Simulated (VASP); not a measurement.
# Ni2O (Fd-3m) in VASP: a series of runs, part 2 of 2

VASP 6.6.1. The steps go on from the part before.

### Step 3. Relaxation of cell and atoms, PBE

This run uses another cell than the first one, of 12.13 Å³/atom.

The input, INCAR:

```
  ALGO = Normal
  EDIFF = 1E-6
  EDIFFG = -0.04
  ENCUT = 600
  GGA = PE
  IBRION = 2
  ISIF = 3
  ISMEAR = 0
  LASPH = T
  LCHARG = F
  LREAL = F
  LWAVE = F
  NELM = 100
  NSW = 90
  PREC = Accurate
  SIGMA = 0.1
```

The input, KPOINTS:

```
k-points
0
Gamma
  4 4 4
```

The input, POSCAR:

```
Ni2O
1.0
    0.0000000000      3.3134232471      3.3134232471
    3.3134232471      0.0000000000      3.3134232471
    3.3134232471      3.3134232471      0.0000000000
Ni O
4 2
Direct
    0.6250000000      0.6250000000      0.6250000000
    0.1250000000      0.6250000000      0.6250000000
    0.6250000000      0.6250000000      0.1250000000
    0.6250000000      0.1250000000      0.6250000000
    0.5000000000      0.5000000000      0.5000000000
    0.7500000000      0.7500000000      0.7500000000
```

Potentials or basis: VASP PAW PBE potentials, release 64 (Ni, O).

Run with:

```console
cat potpaw_PBE.64/Ni/POTCAR potpaw_PBE.64/O/POTCAR > POTCAR
mpirun -np 1 vasp_std > vasp.out
```

Run time: 2.1 min. Hardware: 1 thread of AMD EPYC 9R45 (Zen 5), shared host; peak memory 0.21 GiB.

It converged, with:

```
Free energy                           : -31.3035 eV
Relaxed volume                        : 22.57 Å³/atom
Relaxed cell                          : a = 5.765 Å, b = 5.765 Å, c = 5.765 Å, α = 60.00°, β = 60.00°, γ = 60.00°
Space group after relaxing (to 0.1 Å) : Fd-3m (No. 227)
Pressure after relaxing               : -0.2 GPa
Band gap on the k mesh                : zero (bands 26 and 27 overlap by 0.99 eV)
```

Final structure:
```
CELL_PARAMETERS angstrom
0.00000 4.07614 4.07614
4.07614 0.00000 4.07614
4.07614 4.07614 0.00000
ATOMIC_POSITIONS crystal
Ni 0.62500 0.62500 0.62500
Ni 0.12500 0.62500 0.62500
Ni 0.62500 0.62500 0.12500
Ni 0.62500 0.12500 0.62500
O 0.50000 0.50000 0.50000
O 0.75000 0.75000 0.75000
```

Levels at points of the mesh, in eV from the Fermi level:
| k point | band 21 | band 22 | band 23 | band 24 | band 25 | band 26 | band 27 | band 28 | band 29 | band 30 |
| --- | --- | --- | --- | --- | --- | --- | --- | --- | --- | --- |
| (0.00, 0.00, 0.00) | -0.47 | -0.47 | -0.28 | -0.28 | -0.28 | 0.82 | 0.82 | 0.82 | 1.90 | 4.74 |
| (0.50, 0.00, 0.00) | -0.66 | -0.66 | -0.49 | -0.49 | -0.29 | -0.15 | 0.39 | 0.39 | 3.00 | 3.05 |
| (0.50, 0.50, 0.00) | -0.59 | -0.59 | -0.49 | -0.49 | -0.20 | -0.20 | -0.03 | -0.03 | 3.16 | 3.16 |

Caveat: the k points lie up to 0.33 Å⁻¹ apart in the final cell, too coarse for converged energies and pressures of a metal; the volume moved by over 15 % at a fixed basis, so the end points are rough; the run has no spin polarisation.

### Step 4. Single point, PBE

The input, INCAR:

```
SYSTEM = Ni2O
PREC = Accurate
ENCUT = 520
EDIFF = 1E-6
ISMEAR = 0
SIGMA = 0.1
LREAL = .False.
LASPH = .True.
NELM = 60
ALGO = Normal
ISIF = 2
LWAVE = .False.
LCHARG = .False.
GGA = PE
NBANDS = 35
```

The input, KPOINTS:

```
regular mesh
0
Gamma
  8 8 8
  0 0 0
```

The input, POSCAR:

```
Ni2O
1.0
    0.0000000000      4.0985795450      4.0985795450
    4.0985795450      0.0000000000      4.0985795450
    4.0985795450      4.0985795450      0.0000000000
Ni O
4 2
Direct
    0.1250000000      0.1250000000      0.1250000000
    0.6250000000      0.1250000000      0.1250000000
    0.1250000000      0.1250000000      0.6250000000
    0.1250000000      0.6250000000      0.1250000000
    0.0000000000      0.0000000000      0.0000000000
    0.2500000000      0.2500000000      0.2500000000
```

Run with:

```console
cat potpaw_PBE.64/Ni/POTCAR potpaw_PBE.64/O/POTCAR > POTCAR
mpirun -np 1 vasp_std > vasp.out
```

It took 2.1 min on 1 thread of AMD EPYC 9R45 (Zen 5), shared host; peak memory 0.34 GiB.

Results (log left out):

* Free energy: -31.5316 eV
* Pressure: 0.4 GPa
* Band gap on the k mesh: zero (bands 26 and 27 overlap by 0.96 eV)

Levels at points of the mesh, in eV from the Fermi level:
```csv
k point,band 22,band 23,band 24,band 25,band 26,band 27,band 28,band 29,band 30,band 31
"(0.00, 0.00, 0.00)",-0.45,-0.27,-0.27,-0.27,0.80,0.80,0.80,1.85,4.73,4.73
"(0.50, 0.00, 0.00)",-0.63,-0.47,-0.47,-0.27,-0.15,0.38,0.38,2.94,3.04,4.19
"(0.50, 0.50, 0.00)",-0.57,-0.47,-0.47,-0.20,-0.20,-0.03,-0.03,3.15,3.15,4.25
```

Caveat: the run has no spin polarisation. Spin polarisation is off, so any magnetic state and its effect on volume and gap are missing.

### Step 5. Single point, PBE, collinear spin, ferromagnetic start

This run uses another cell than the first one, of 12.13 Å³/atom.

The input, INCAR:

```
SYSTEM = Ni2O
PREC = Accurate
ENCUT = 520
EDIFF = 1E-7
ISMEAR = 0
SIGMA = 0.1
LREAL = .False.
LASPH = .True.
NELM = 150
ALGO = Normal
ISIF = 2
LWAVE = .False.
LCHARG = .True.
ISPIN = 2
MAGMOM = 2 2 2 2 0 0
LORBIT = 11
LMAXMIX = 4
GGA = PE
LELF = .True.
LVHAR = .True.
NBANDS = 39
```

The input, KPOINTS:

```
regular mesh
0
Gamma
  6 6 6
  0 0 0
```

The input, POSCAR:

```
Ni2O
1.0
    0.0000000000      3.3134232471      3.3134232471
    3.3134232471      0.0000000000      3.3134232471
    3.3134232471      3.3134232471      0.0000000000
Ni O
4 2
Direct
    0.6250000000      0.6250000000      0.6250000000
    0.1250000000      0.6250000000      0.6250000000
    0.6250000000      0.6250000000      0.1250000000
    0.6250000000      0.1250000000      0.6250000000
    0.5000000000      0.5000000000      0.5000000000
    0.7500000000      0.7500000000      0.7500000000
```

Run with:

```console
cat potpaw_PBE.64/Ni/POTCAR potpaw_PBE.64/O/POTCAR > POTCAR
mpirun -np 1 vasp_std > vasp.out
```

It took 83 s on 1 thread of AMD EPYC 9R45 (Zen 5), shared host; peak memory 0.24 GiB.

The run converged. Its results:

* Free energy: -10.6184 eV
* Pressure: 182.2 GPa
* Band gap on the k mesh: zero (filled and empty bands overlap)
* Net moment: 0.00 μB per cell

Levels at points of the mesh, in eV from the Fermi level:
Spin up:
| k point | band 24 | band 25 | band 26 | band 27 | band 28 | band 29 |
| --- | --- | --- | --- | --- | --- | --- |
| (0.00, 0.00, 0.00) | -1.23 | -1.23 | 2.19 | 2.19 | 2.19 | 4.06 |
| (0.50, 0.00, 0.00) | -1.75 | -1.24 | -0.07 | 0.93 | 0.93 | 3.52 |
| (0.50, 0.50, 0.00) | -1.87 | -0.31 | -0.31 | -0.16 | -0.16 | 3.11 |
Spin down:
```tsv
k point	band 23	band 24	band 25	band 26	band 27	band 28	band 29	band 30
(0.00, 0.00, 0.00)	-1.23	-1.23	-1.23	2.19	2.19	2.19	4.06	5.06
(0.50, 0.00, 0.00)	-1.75	-1.75	-1.24	-0.07	0.93	0.93	3.52	4.20
(0.50, 0.50, 0.00)	-1.87	-1.87	-0.31	-0.31	-0.16	-0.16	3.11	3.11
```

Caveat: the cell stands under pressure; the moments typed at the start vanished in this run.

### Step 6. Relaxation of cell and atoms, PBE

The input, INCAR:

```
SYSTEM = Ni2O
  ALGO = Normal
  EDIFF = 1E-7
  EDIFFG = -0.01
  ENCUT = 600
  GGA = PE
  IBRION = 2
  ISIF = 3
  ISMEAR = 0
  LASPH = .TRUE.
  LCHARG = .FALSE.
  LREAL = .FALSE.
  LWAVE = .FALSE.
  NELM = 60
  NSW = 100
  PREC = Accurate
  SIGMA = 0.1
```

The input, KPOINTS:

```
k-points
0
G
  8 8 8
  0 0 0
```

The input, POSCAR:

```
Ni2O
1.0
    0.0000000000      4.0979852341      4.0979852341
    4.0979852341      0.0000000000      4.0979852341
    4.0979852341      4.0979852341      0.0000000000
Ni O
4 2
Direct
    0.1250000000      0.1250000000      0.1250000000
    0.6250000000      0.1250000000      0.1250000000
    0.1250000000      0.1250000000      0.6250000000
    0.1250000000      0.6250000000      0.1250000000
    0.0000000000      0.0000000000      0.0000000000
    0.2500000000      0.2500000000      0.2500000000
```

Potentials or basis: VASP PAW PBE potentials, release 64 (Ni, O).

Run with:

```console
cat potpaw_PBE.64/Ni/POTCAR potpaw_PBE.64/O/POTCAR > POTCAR
mpirun -np 1 vasp_std > vasp.out
```

Run time: 4.7 min. Hardware: 1 thread of AMD EPYC 9R45 (Zen 5), shared host; peak memory 0.37 GiB.

The run converged. Its results:

```yaml
Free_energy: -31.5375 eV
Relaxed_volume: 23.06 Å³/atom
Relaxed_cell: a = 5.805 Å, b = 5.805 Å, c = 5.805 Å, α = 60.00°, β = 60.00°, γ = 60.00°
Space_group_after_relaxing_to_0.1_Å: Fd-3m (No. 227)
Energy_gained_by_relaxing: 0.1 meV/atom
Ionic_steps: 3
Pressure_after_relaxing: 0.0 GPa
Band_gap_on_the_k_mesh: zero (bands 26 and 27 overlap by 0.96 eV)
```

The path:
| step | energy change (eV) | largest force (eV/Å) | pressure (GPa) | volume (Å³) |
| --- | --- | --- | --- | --- |
| 1 | 0.0000 | 0.0000 | 0.34 | 137.64 |
| 2 | -0.0006 | 0.0000 | -0.13 | 138.61 |
| 3 | -0.0007 | 0.0000 | 0.00 | 138.33 |

Final structure:
```xyz
6
Lattice="0.0000 4.1048 4.1048 4.1048 0.0000 4.1048 4.1048 4.1048 0.0000" Properties=species:S:1:pos:R:3 pbc="T T T"
Ni    1.0262    1.0262    1.0262
Ni    1.0262    3.0786    3.0786
Ni    3.0786    3.0786    1.0262
Ni    3.0786    1.0262    3.0786
O     0.0000    0.0000    0.0000
O     2.0524    2.0524    2.0524
```

Levels at points of the mesh, in eV from the Fermi level:
| k point | band 23 | band 24 | band 25 | band 26 | band 27 | band 28 | band 29 | band 30 |
| --- | --- | --- | --- | --- | --- | --- | --- | --- |
| (0.00, 0.00, 0.00) | -0.27 | -0.27 | -0.27 | 0.79 | 0.79 | 0.79 | 1.84 | 4.73 |
| (0.50, 0.00, 0.00) | -0.47 | -0.47 | -0.27 | -0.15 | 0.37 | 0.37 | 2.93 | 3.03 |
| (0.50, 0.50, 0.00) | -0.46 | -0.46 | -0.20 | -0.20 | -0.03 | -0.03 | 3.14 | 3.14 |

Caveat: the run has no spin polarisation.

### Step 7. Overview

| task | cell | k mesh | cutoff (eV) | gap on the mesh (eV) | pressure (GPa) | relaxed volume (Å³/atom) |
| --- | --- | --- | --- | --- | --- | --- |
| single point | a = 5.795 Å, angles 60.0°, 6 atoms | 4 × 4 × 4 | 520 | none | 0.4 | - |
| relaxation of cell and atoms | relaxed from a = 4.686 Å, angles 60.0°, 6 atoms | 4 × 4 × 4 | 600 | none | -0.2 | 22.57 |
| single point | a = 5.796 Å, angles 60.0°, 6 atoms | 8 × 8 × 8 | 520 | none | 0.4 | - |
| relaxation of cell and atoms | relaxed from a = 5.795 Å, angles 60.0°, 6 atoms | 8 × 8 × 8 | 600 | none | 0.0 | 23.06 |

Alike in all rows: level PBE; potentials or basis VASP PAW PBE potentials, release 64 (Ni, O); no spin polarisation; smearing gaussian 0.1 eV.

Caveats: some runs use coarse meshes; the run has no spin polarisation; the volume moved by over 15 % at a fixed basis, so the end points are rough (at least some runs).

Total energies depend on the potentials used, so only differences within one code and one set of settings carry meaning.
